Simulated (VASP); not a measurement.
# Rh (Immm) in VASP: further runs, part 2 of 2

VASP 6.6.1. The steps go on from the part before.

## (4) Single point, PBE (strain -0.0100 x Voigt [0, 0, 0, 1, 0, 0])

Input file INCAR:

```
SYSTEM = Rh
PREC = Accurate ; ENCUT = 520
EDIFF = 1E-7 ; ISMEAR = 0
SIGMA = 0.15 ; LREAL = .FALSE.
LASPH = .TRUE. ; NELM = 100
ALGO = Fast ; ISIF = 2
LWAVE = .FALSE. ; LCHARG = .FALSE.
GGA = PE ; NBANDS = 14
```

Input file KPOINTS:

```
Automatic mesh
0
G
  22 22 22
  0 0 0
```

Input file POSCAR:

```
Rh
1.0
    0.0000000000      1.8920422500      1.8920422500
    1.9015500000     -0.0095077500      1.9015500000
    1.9015500000      1.9015500000     -0.0095077500
Rh
1
Direct
    0.0000000000      0.0000000000      0.0000000000
```

Potentials or basis: VASP PAW PBE potentials, release 64 (Rh_pv).

The run is started by

```console
$ cat potpaw_PBE.64/Rh_pv/POTCAR > POTCAR
$ mpirun -np 1 vasp_std > vasp.out
```

OUTCAR:

```text
SYSTEM = Rh
   PREC = Accurate
   ENCUT = 520
   EDIFF = 1E-7
   ISMEAR = 0
   LREAL = .FALSE.
   LASPH = .TRUE.
   NELM = 100
   ISIF = 2
   GGA = PE

 ion  position               nearest neighbor table
   1  0.000  0.000  0.000-

  LATTYP: Found a body centered orthorhombic cell.
 ALAT       =     2.6757518105
 B/A-ratio  =     1.0100502513
 C/A-ratio  =     1.4213201632

  Lattice vectors:

 A1 = (  -1.9015500000,   0.0095077500,  -1.9015500000)
 A2 = (  -1.9015500000,  -0.0095077500,   1.9015500000)
 A3 = (   1.9015500000,   1.9015500000,  -0.0095077500)

Analysis of symmetry for initial positions (statically):
=====================================================================
 Subroutine PRICEL returns:
 Original cell was already a primitive cell.

 Routine SETGRP: Setting up the symmetry group for a
 body centered orthorhombic supercell.

 Subroutine GETGRP returns: Found  8 space group operations
 (whereof  8 operations were pure point group operations)
 out of a pool of  8 trial point group operations.

The static configuration has the point symmetry D_2h.

Analysis of symmetry for dynamics (positions and initial velocities):
=====================================================================
 Subroutine PRICEL returns:
 Original cell was already a primitive cell.

 Routine SETGRP: Setting up the symmetry group for a
 body centered orthorhombic supercell.

 Subroutine GETGRP returns: Found  8 space group operations
 (whereof  8 operations were pure point group operations)
 out of a pool of  8 trial point group operations.

The dynamic configuration has the point symmetry D_2h.

 Subroutine INISYM returns: Found  8 space group operations
 (whereof  8 operations are pure point group operations),
 and found     1 'primitive' translations

----------------------------------------------------------------------------------------

                                     Primitive cell

  volume of cell :      13.7513

[... 115 lines left out ...]
   LEPSILON=     F    determine dielectric tensor
   LRPA    =     F    only Hartree local field effects (RPA)
 non-spin polarized calculation
 RMM-DIIS sequential band-by-band and
 Gauss-broadening in eV      SIGMA  =   0.15
  energy-cutoff  :      520.00
  volume of cell :       13.75
 maximum number of plane-waves:       381
   NGX =  9   NGY =  9   NGZ =  9

 number of electron      15.0000006 magnetization

 Free energy of the ion-electron system (eV)
  ---------------------------------------------------
  ext. energy  EPLUGINS =         0.00000000
  ---------------------------------------------------
  free energy    TOTEN  =        -7.25985955 eV

  energy without entropy =       -7.24474186  energy(sigma->0) =       -7.25230070

 E-fermi :  11.8943     XC(G=0): -14.0306

 val. band max:       11.8940481885   @ k =  -0.0455   0.2727   0.1364
 cond. band min:      11.8947160448   @ k =  -0.2727  -0.1818   0.0455
 fundamental gap:      0.0006678563
 Fermi energy:        11.8942712875

 k-point     1 :       0.0000    0.0000    0.0000
  band No.  band energies     occupation
      1     -34.4817      2.00000
      2     -34.4800      2.00000
      3     -34.4782      2.00000
      4       3.9430      2.00000
      5       8.7627      2.00000
      6       8.8202      2.00000
      7       8.8846      2.00000
      8      10.9089      2.00000
      9      10.9096      2.00000
     10      27.8959      0.00000
     11      32.4304      0.00000
     12      33.1979      0.00000
     13      33.3583      0.00000
     14      33.5180      0.00000
[... 377 lines left out ...]
      1     -35.2134      2.00000
      2     -34.5933      2.00000
      3     -34.5882      2.00000
      4       5.8473      2.00000
      5       8.6433      2.00000
      6       8.8345      2.00000
      7      11.6854      1.95108
      8      12.4987      0.00000
      9      13.4596      0.00000
     10      20.6465      0.00000
     11      27.4746      0.00000
     12      32.4298      0.00000
     13      32.8741      0.00000
     14      33.0669      0.00000

 [... further k-points ...]

------------------------ aborting loop because EDIFF is reached ----------------------------------------

  FORCE on cell =-STRESS in cart. coord.  units (eV):
  Direction    XX          YY          ZZ          XY          YZ          ZX
  --------------------------------------------------------------------------------------
  -------------------------------------------------------------------------------------
  Total        0.5037674      0.5084940      0.5084940      0.0000000      0.1749160      0.0000000
  in kB       58.6946148     59.2453166     59.2453166      0.0000000     20.3796938      0.0000000
  external PRESSURE =      59.0617493 kB  Pullay stress =       0.0000000 kB

 VOLUME and BASIS-vectors are now :
 -----------------------------------------------------------------------------
  energy-cutoff  :      520.00
  volume of cell :       13.75
      direct lattice vectors                 reciprocal lattice vectors
     0.000000000  1.892042250  1.892042250    -0.262943388  0.264264712  0.264264712
     1.901550000 -0.009507750  1.901550000     0.262943388 -0.261635212  0.261635212
     1.901550000  1.901550000 -0.009507750     0.262943388  0.261635212 -0.261635212

 POSITION                                       TOTAL-FORCE (eV/Angst)
 -----------------------------------------------------------------------------------
      0.00000      0.00000      0.00000        -0.000000      0.000000      0.000000
 -----------------------------------------------------------------------------------
    total drift:                               -0.000000     -0.000000     -0.000000

  FREE ENERGIE OF THE ION-ELECTRON SYSTEM (eV)
  ---------------------------------------------------
  free  energy   TOTEN  =        -7.2598595533 eV

  energy  without entropy=       -7.2447418552  energy(sigma->0) =       -7.25230070
```

OSZICAR:

```text
N       E                     dE             d eps       ncg     rms          rms(c)
DAV:   1     0.120241710385E+03    0.12024E+03   -0.87702E+03 42966   0.115E+03
DAV:   2    -0.619083433074E+01   -0.12643E+03   -0.12085E+03 47742   0.340E+02
DAV:   3    -0.775205964124E+01   -0.15612E+01   -0.15585E+01 50994   0.416E+01
DAV:   4    -0.775783255742E+01   -0.57729E-02   -0.57726E-02 49590   0.260E+00
DAV:   5    -0.775788375167E+01   -0.51194E-04   -0.51192E-04 49884   0.216E-01    0.101E+01
RMM:   6    -0.727902820085E+01    0.47886E+00   -0.77520E-01 45675   0.864E+00    0.360E+00
RMM:   7    -0.726315414842E+01    0.15874E-01   -0.31451E-02 46739   0.192E+00    0.165E+00
RMM:   8    -0.726012740699E+01    0.30267E-02   -0.56475E-03 50706   0.844E-01    0.234E-01
RMM:   9    -0.725985294491E+01    0.27446E-03   -0.60689E-04 52594   0.278E-01    0.160E-02
RMM:  10    -0.725986213212E+01   -0.91872E-05   -0.68850E-05 52932   0.107E-01    0.150E-02
RMM:  11    -0.725985941501E+01    0.27171E-05   -0.44098E-06 53387   0.265E-02    0.188E-03
RMM:  12    -0.725985958154E+01   -0.16653E-06   -0.91757E-07 49895   0.125E-02    0.668E-04
RMM:  13    -0.725985955330E+01    0.28243E-07   -0.91822E-08 36378   0.373E-03
   1 F= -.72598596E+01 E0= -.72523007E+01  d E =-.151177E-01
```

stdout:

```text
POSCAR found type information on POSCAR Rh
 POSCAR found :  1 types and       1 ions
 scaLAPACK will be used
 LDA part: xc-table for (Slater+PW92), standard interpolation
 POSCAR, INCAR and KPOINTS ok, starting setup
 FFT: planning ... GRIDC
 FFT: planning ... GRID_SOFT
 FFT: planning ... GRID
 WAVECAR not read
 entering main loop
WARNING in EDDRMM: call to ZHEGV failed, returncode =   6  3     12
WARNING in EDDRMM: call to ZHEGV failed, returncode =   8  4     14
WARNING in EDDRMM: call to ZHEGV failed, returncode =   8  4     13
WARNING in EDDRMM: call to ZHEGV failed, returncode =   8  4     12
WARNING in EDDRMM: call to ZHEGV failed, returncode =   8  4     13
WARNING in EDDRMM: call to ZHEGV failed, returncode =   8  4     12
WARNING in EDDRMM: call to ZHEGV failed, returncode =   6  3     13
WARNING in EDDRMM: call to ZHEGV failed, returncode =   8  4     14
WARNING in EDDRMM: call to ZHEGV failed, returncode =   8  4     14
WARNING in EDDRMM: call to ZHEGV failed, returncode =   8  4     13
WARNING in EDDRMM: call to ZHEGV failed, returncode =   8  4     13
WARNING in EDDRMM: call to ZHEGV failed, returncode =   6  3     13
WARNING in EDDRMM: call to ZHEGV failed, returncode =   8  4     13
WARNING in EDDRMM: call to ZHEGV failed, returncode =   8  4     12
WARNING in EDDRMM: call to ZHEGV failed, returncode =   6  3     14
WARNING in EDDRMM: call to ZHEGV failed, returncode =   8  4     13
WARNING in EDDRMM: call to ZHEGV failed, returncode =   6  3     14
WARNING in EDDRMM: call to ZHEGV failed, returncode =   8  4     14
WARNING in EDDRMM: call to ZHEGV failed, returncode =   8  4     13
WARNING in EDDRMM: call to ZHEGV failed, returncode =   8  4     14
```

It took 4.4 min on 1 thread of Oxide Virtual Turin-like, shared host; peak memory 0.32 GiB.

Results:

```
Free energy            : -7.2599 eV
Pressure               : 5.9 GPa
Band gap on the k mesh : zero (an odd number of electrons rules out a gap without spin polarisation)
```

Caveat: the cell differs from its parent crystal (strain -0.0100 x Voigt [0, 0, 0, 1, 0, 0]); the cell stands under pressure.

## (5) Overview

```tsv
cell	further INCAR settings	gap on the mesh (eV)	pressure (GPa)
a = 2.662, b = 2.689, c = 2.689 Å, angles 60.7, 60.3, 60.3°, 1 atom	ALGO = Fast; EDIFF = 1e-06; NBANDS = 14	none	6.0
a = 2.709, b = 2.689, c = 2.689 Å, angles 59.5, 59.8, 59.8°, 1 atom	ALGO = Fast; EDIFF = 1e-06; NBANDS = 14	none	5.9
a = 2.676, b = 2.689, c = 2.689 Å, angles 60.3, 60.2, 60.2°, 1 atom	ALGO = Fast; EDIFF = 1e-07; NBANDS = 14	none	5.9
```

Alike in all rows: task single point; level PBE; potentials or basis VASP PAW PBE potentials, release 64 (Rh_pv); no spin polarisation; k mesh 22 × 22 × 22; cutoff (eV) 520; smearing gaussian 0.15 eV.

Caveats: the cell stands under pressure.

Absolute energies hang on the potentials; compare differences alone.
